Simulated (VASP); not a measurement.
Write the native input for VASP 6.6.1 that does the following.

```yaml
Task: electric field gradients
Functional: PBEsol
Potentials_or_basis: VASP PAW PBE potentials, release 64 (Hf_pv)
Cutoff: 400 eV
k_mesh: 16 × 16 × 16
Occupations: fermi-dirac, width 0.08 eV
Spin: no spin polarisation
Dipole_correction: no
Further_INCAR_settings: ALGO = Normal; EDIFF = 1e-08; NBANDS = 11
```

The structure of Hf lies in POSCAR:

```
Hf
1.0
   -1.8050000000      1.8050000000      1.8411000000
    1.8050000000     -1.8050000000      1.8411000000
    1.8050000000      1.8050000000     -1.8411000000
Hf
1
Direct
    0.0000000000      0.0000000000      0.0000000000
```

This cell differs from its parent crystal: zz strain of +2 %.

These files were run (other wordings do the same):

INCAR

```
PREC = Accurate ; ENCUT = 400
EDIFF = 1E-8 ; ISMEAR = -1
SIGMA = 0.08 ; LREAL = F
LASPH = T ; NELM = 120
ALGO = Normal ; ISIF = 2
LWAVE = F ; LCHARG = F
GGA = PS ; LEFG = T
NBANDS = 11 ; GGA_COMPAT = F
```

KPOINTS

```
regular mesh
0
Gamma
  16 16 16
```

Potentials or basis: VASP PAW PBE potentials, release 64 (Hf_pv).

Launch:

```bash
$ cat potpaw_PBE.64/Hf_pv/POTCAR > POTCAR
$ mpirun -np 1 vasp_std > vasp.out
```

It gave:

| Quantity | Value |
| --- | --- |
| Pressure | -10.7 GPa |
| Band gap on the k mesh | zero (bands 5 and 6 overlap by 2.08 eV) |
| Largest electric field gradient by atom | Hf +1.1 V/Å² |

Caveat: the cell differs from its parent crystal (zz strain of +2 %); the cell stands under tension; without QUAD_EFG the Cq values of the log hold for a quadrupole moment of 1 mb, not for the nuclei; the PAW data sets were made with another functional, which shifts forces and pressure a little; spin-orbit coupling is left out, which moves the levels of the heavy elements.

Wall time 46 s on 1 thread of Intel Xeon 8481C, with other jobs on the host, peak memory 0.19 GiB.
